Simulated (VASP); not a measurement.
# Cr (I4/mmm) in VASP: a series of runs

Cr is run at these levels: PBE; tasks: single point.

Everything below comes from runs of VASP 6.6.1. Logs are shortened: lines on timing, memory, paths and dates and some standing lists are left out, and cuts for length are marked.

**1. The cell of the first run**

Symmetry: I4/mmm, No. 139, tetragonal system. Conventional cell: a = 2.999 Å, b = 2.999 Å, c = 2.884 Å, α = 90.00°, β = 90.00°, γ = 90.00°. Within 3.4 Å of Cr (site symmetry 4/mmm) lie 14 Cr at 2.56 to 3.00 Å.

**2. Single point, PBE (strain +0.040 along x and y, +0.000 along z)**

Input file INCAR:

```
  PREC = Accurate
  ENCUT = 520
  EDIFF = 1E-7
  ISMEAR = 0
  SIGMA = 0.15
  LREAL = False
  LASPH = True
  NELM = 100
  ALGO = Fast
  ISIF = 2
  LWAVE = False
  LCHARG = True
  GGA = PE
  LELF = True
  LVHAR = True
  NBANDS = 12
```

Input file KPOINTS:

```
Automatic mesh
0
Gamma
  24 24 24
```

Input file POSCAR:

```
Cr
1.0
   -1.4996280000      1.4996280000      1.4419500000
    1.4996280000     -1.4996280000      1.4419500000
    1.4996280000      1.4996280000     -1.4419500000
Cr
1
Direct
    0.0000000000      0.0000000000      0.0000000000
```

Potentials or basis: VASP PAW PBE potentials, release 64 (Cr_pv).

Run with:

```console
$ cat potpaw_PBE.64/Cr_pv/POTCAR > POTCAR
$ mpirun -np 1 vasp_std > vasp.out
```

OUTCAR:

```text
PREC = Accurate
   ENCUT = 520
   EDIFF = 1E-7
   ISMEAR = 0
   LREAL = False
   LASPH = True
   NELM = 100
   ISIF = 2
   GGA = PE

 ion  position               nearest neighbor table
   1  0.000  0.000  0.000-

  LATTYP: Found a body centered tetragonal cell.
 ALAT       =     2.9992560000
 C/A-ratio  =     0.9615384615

  Lattice vectors:

 A1 = (  -1.4996280000,   1.4996280000,   1.4419500000)
 A2 = (   1.4996280000,  -1.4996280000,   1.4419500000)
 A3 = (   1.4996280000,   1.4996280000,  -1.4419500000)

Analysis of symmetry for initial positions (statically):
=====================================================================
 Subroutine PRICEL returns:
 Original cell was already a primitive cell.

 Routine SETGRP: Setting up the symmetry group for a
 body centered tetragonal supercell.

 Subroutine GETGRP returns: Found 16 space group operations
 (whereof 16 operations were pure point group operations)
 out of a pool of 16 trial point group operations.

The static configuration has the point symmetry D_4h.

Analysis of symmetry for dynamics (positions and initial velocities):
=====================================================================
 Subroutine PRICEL returns:
 Original cell was already a primitive cell.

 Routine SETGRP: Setting up the symmetry group for a
 body centered tetragonal supercell.

 Subroutine GETGRP returns: Found 16 space group operations
 (whereof 16 operations were pure point group operations)
 out of a pool of 16 trial point group operations.

The dynamic configuration has the point symmetry D_4h.

 Subroutine INISYM returns: Found 16 space group operations
 (whereof 16 operations are pure point group operations),
 and found     1 'primitive' translations

----------------------------------------------------------------------------------------

                                     Primitive cell

  volume of cell :      12.9711

  direct lattice vectors                    reciprocal lattice vectors
    -1.499628000  1.499628000  1.441950000     0.000000000  0.333416021  0.346752661
     1.499628000 -1.499628000  1.441950000     0.333416021  0.000000000  0.346752661
     1.499628000  1.499628000 -1.441950000     0.333416021  0.333416021  0.000000000

  length of vectors
     2.564563916  2.564563916  2.564563916     0.481044334  0.481044334  0.471521458

  position of ions in fractional coordinates (direct lattice)
     0.000000000  0.000000000  0.000000000

  ion indices of the primitive-cell ions
   primitive index   ion index
                 1           1

----------------------------------------------------------------------------------------

 KPOINTS: Automatic mesh

Automatic generation of k-mesh.
 Grid dimensions read from file:
 generate k-points for:   24   24   24

 Generating k-lattice:

  Cartesian coordinates                     Fractional coordinates (reciprocal lattice)
     0.000000000  0.013892334  0.014448028     0.041666667  0.000000000  0.000000000
     0.013892334  0.000000000  0.014448028     0.000000000  0.041666667  0.000000000
     0.013892334  0.013892334  0.000000000     0.000000000  0.000000000  0.041666667

  Length of vectors
     0.020043514  0.020043514  0.019646727

  Shift w.r.t. Gamma in fractional coordinates (k-lattice)
     0.000000000  0.000000000  0.000000000

 Subroutine IBZKPT returns following result:
 ===========================================

 Found   1063 irreducible k-points:

 Following reciprocal coordinates:
            Coordinates               Weight
  0.000000  0.000000  0.000000      1.000000
  0.041667  0.000000  0.000000      8.000000
  0.083333  0.000000 -0.000000      8.000000
  0.125000  0.000000  0.000000      8.000000
  0.166667  0.000000 -0.000000      8.000000
  0.208333  0.000000 -0.000000      8.000000
[... 16 lines left out ...]
  0.416667  0.041667  0.000000     16.000000
  0.458333  0.041667  0.000000     16.000000
 [... further k-points ...]
   k-points           NKPTS =   1063   k-points in BZ     NKDIM =   1063   number of bands    NBANDS=     12
   number of dos      NEDOS =    301   number of ions     NIONS =      1
   total plane-waves  NPLWV =   8000
   dimension x,y,z NGX =    20 NGY =   20 NGZ =   20
   dimension x,y,z NGXF=    40 NGYF=   40 NGZF=   40
   ions per type =               1
   NGX,Y,Z   is equivalent  to a cutoff of  12.96, 12.96, 12.96 a.u.
   NGXF,Y,Z  is equivalent  to a cutoff of  25.93, 25.93, 25.93 a.u.
 SYSTEM =  unknown system
   PREC   = accura    normal or accurate (medium, high low for compatibility)
   ISTART =      0    job   : 0-new  1-cont  2-samecut
   ICHARG =      2    charge: 1-file 2-atom 10-const
   ISPIN  =      1    spin polarized calculation?
   LNONCOLLINEAR =      F non collinear calculations
   LSORBIT =      F    spin-orbit coupling
   LASPH  =      T    aspherical Exc in radial PAW
   ENCUT  =  520.0 eV  38.22 Ry    6.18 a.u.   4.77  4.77  4.77*2*pi/ulx,y,z
   NELM   =    100;   NELMIN=  2; NELMDL= -5     # of ELM steps
   EDIFF  = 0.1E-06   stopping-criterion for ELM
   LREAL  =      F    real-space projection
   EDIFFG = 0.1E-05   stopping-criterion for IOM
   NSW    =      0    number of steps for IOM
   IBRION =     -1    ionic relax: 0-MD 1-quasi-New 2-CG
   NFREE  =      0    steps in history (QN), initial steepest desc. (CG)
   ISIF   =      2    stress and relaxation
   ISYM   =      2    0-nonsym 1-usesym 2-fastsym
   POTIM  = 0.5000    time-step for ionic-motion
   TEBEG  =    0.0;   TEEND  =   0.0 temperature during run
   PSTRESS=    0.0 pullay stress
   NELECT =      12.0000    total number of electrons
   NUPDOWN=      -1.0000    fix difference up-down
   EMIN   =  10.00;   EMAX   =-10.00  energy-range for DOS
   EFERMI =   0.00;   METHOD = LEGACY
   ISMEAR =     0;   SIGMA  =   0.15  broadening in eV -4-tet -1-fermi 0-gaus
   EFERMI_NEDOS =   21; number of points for ismear=-14 and -15
   IALGO  =     68    algorithm
   IMIX   =      4    mixing-type and parameters
     AMIX     =   0.40;   BMIX     =  1.00
     AMIX_MAG =   1.60;   BMIX_MAG =  1.00
  volume/ion in A,a.u.               =      12.97        87.53
  Fermi-wavevector in a.u.,A,eV,Ry     =   1.595179  3.014452 34.621341  2.544597
  Thomas-Fermi vector in A             =   2.693138
   LORBIT       =      0    0 simple, 1 ext, 2 COOP (PROOUT), +10 PAW based schemes
   GGA     = PE    functional components
   LHFCALC =     F    Hartree Fock is set to
   AEXX    =    0.0000 exact exchange contribution
   IVDW    =     0    specifies the selected vdW correction
   LEPSILON=     F    determine dielectric tensor
   LRPA    =     F    only Hartree local field effects (RPA)
 non-spin polarized calculation
 RMM-DIIS sequential band-by-band and
 Gauss-broadening in eV      SIGMA  =   0.15
  energy-cutoff  :      520.00
  volume of cell :       12.97
 maximum number of plane-waves:       370
   NGX =  9   NGY =  9   NGZ =  9

 number of electron      12.0000004 magnetization

 Free energy of the ion-electron system (eV)
  ---------------------------------------------------
  ext. energy  EPLUGINS =         0.00000000
  ---------------------------------------------------
  free energy    TOTEN  =        -9.39165022 eV

  energy without entropy =       -9.38314082  energy(sigma->0) =       -9.38739552

 E-fermi :   9.4001     XC(G=0): -13.0139

 val. band max:        9.3923692629   @ k =  -0.2917  -0.3333   0.2917
 cond. band min:       9.4002073704   @ k =  -0.2500   0.2917   0.2500
 fundamental gap:      0.0078381076
 Fermi energy:         9.4001368087

 k-point     1 :       0.0000    0.0000    0.0000
  band No.  band energies     occupation
      1     -33.4747      2.00000
      2     -33.4747      2.00000
      3     -33.4544      2.00000
      4       1.9818      2.00000
      5       8.4381      2.00000
      6       8.7257      2.00000
      7       8.7257      2.00000
      8      10.2305      0.00000
      9      10.5224      0.00000
     10      16.4502      0.00000
     11      30.5130      0.00000
     12      30.5131      0.00000

 k-point     2 :       0.0417    0.0000    0.0000
  band No.  band energies     occupation
      1     -33.4815      2.00000
      2     -33.4783      2.00000
      3     -33.4589      2.00000
      4       2.0520      2.00000
      5       8.4457      2.00000
      6       8.7204      2.00000
      7       8.7363      2.00000
      8      10.2283      0.00000
      9      10.5006      0.00000
     10      16.4502      0.00000
     11      30.4051      0.00000
     12      30.5465      0.00000

 k-point     3 :       0.0833    0.0000   -0.0000
  band No.  band energies     occupation
      1     -33.5100      2.00000
      2     -33.4889      2.00000
      3     -33.4634      2.00000
      4       2.2598      2.00000
      5       8.4262      2.00000
      6       8.6999      2.00000
      7       8.8111      2.00000
      8      10.2189      0.00000
      9      10.4492      0.00000
     10      16.4501      0.00000
     11      29.9786      0.00000
     12      30.6417      0.00000
[... 286 lines left out ...]
 k-point    23 :       0.4167    0.0417    0.0000
  band No.  band energies     occupation
      1     -34.0672      2.00000
      2     -33.6778      2.00000
      3     -33.4803      2.00000
      4       5.5400      2.00000
      5       7.2600      2.00000
      6       9.7062      0.00390
      7      10.4299      0.00000
      8      10.8403      0.00000
      9      11.7811      0.00000
     10      16.4429      0.00000
     11      18.8293      0.00000
     12      25.5467      0.00000

 k-point    24 :       0.4583    0.0417    0.0000
  band No.  band energies     occupation
      1     -34.0868      2.00000
      2     -33.6850      2.00000
      3     -33.4804      2.00000
      4       5.5512      2.00000
      5       7.2197      2.00000
      6      10.0077      0.00000
      7      10.4410      0.00000
      8      10.9132      0.00000
      9      11.9565      0.00000
     10      16.4394      0.00000
     11      18.2257      0.00000
     12      25.3730      0.00000

 [... further k-points ...]

------------------------ aborting loop because EDIFF is reached ----------------------------------------

  FORCE on cell =-STRESS in cart. coord.  units (eV):
  Direction    XX          YY          ZZ          XY          YZ          ZX
  --------------------------------------------------------------------------------------
  -------------------------------------------------------------------------------------
  Total       -2.1819558     -2.1819558     -1.3289278      0.0000000      0.0000000      0.0000000
  in kB     -269.5127099   -269.5127099   -164.1476565      0.0000000      0.0000000      0.0000000
  external PRESSURE =    -234.3910254 kB  Pullay stress =       0.0000000 kB

 VOLUME and BASIS-vectors are now :
 -----------------------------------------------------------------------------
  energy-cutoff  :      520.00
  volume of cell :       12.97
      direct lattice vectors                 reciprocal lattice vectors
    -1.499628000  1.499628000  1.441950000     0.000000000  0.333416021  0.346752661
     1.499628000 -1.499628000  1.441950000     0.333416021  0.000000000  0.346752661
     1.499628000  1.499628000 -1.441950000     0.333416021  0.333416021  0.000000000

 POSITION                                       TOTAL-FORCE (eV/Angst)
 -----------------------------------------------------------------------------------
      0.00000      0.00000      0.00000         0.000000     -0.000000      0.000000
 -----------------------------------------------------------------------------------
    total drift:                                0.000000     -0.000000      0.000000

  FREE ENERGIE OF THE ION-ELECTRON SYSTEM (eV)
  ---------------------------------------------------
  free  energy   TOTEN  =        -9.3916502159 eV

  energy  without entropy=       -9.3831408226  energy(sigma->0) =       -9.38739552
```

Wall time 70 s (1 thread of Intel Xeon Platinum 8559C (Emerald Rapids), shared host); peak memory 0.26 GiB.

What came out:

```
Free energy            : -9.3917 eV
Pressure               : -23.4 GPa
Band gap on the k mesh : zero (band 6 reaches 11.45 eV, above the bottom of band 7 at 8.67 eV)
```

Stress tensor (GPa, compression positive):
```
-26.95   0.00   0.00
  0.00 -26.95   0.00
  0.00   0.00 -16.41
```

Caveat: the cell differs from its parent crystal (strain +0.040 along x and y, +0.000 along z); the run has no spin polarisation. Spin polarisation is off, so any magnetic state and its effect on volume and gap are missing.

(Continued in part 2 of 2.)
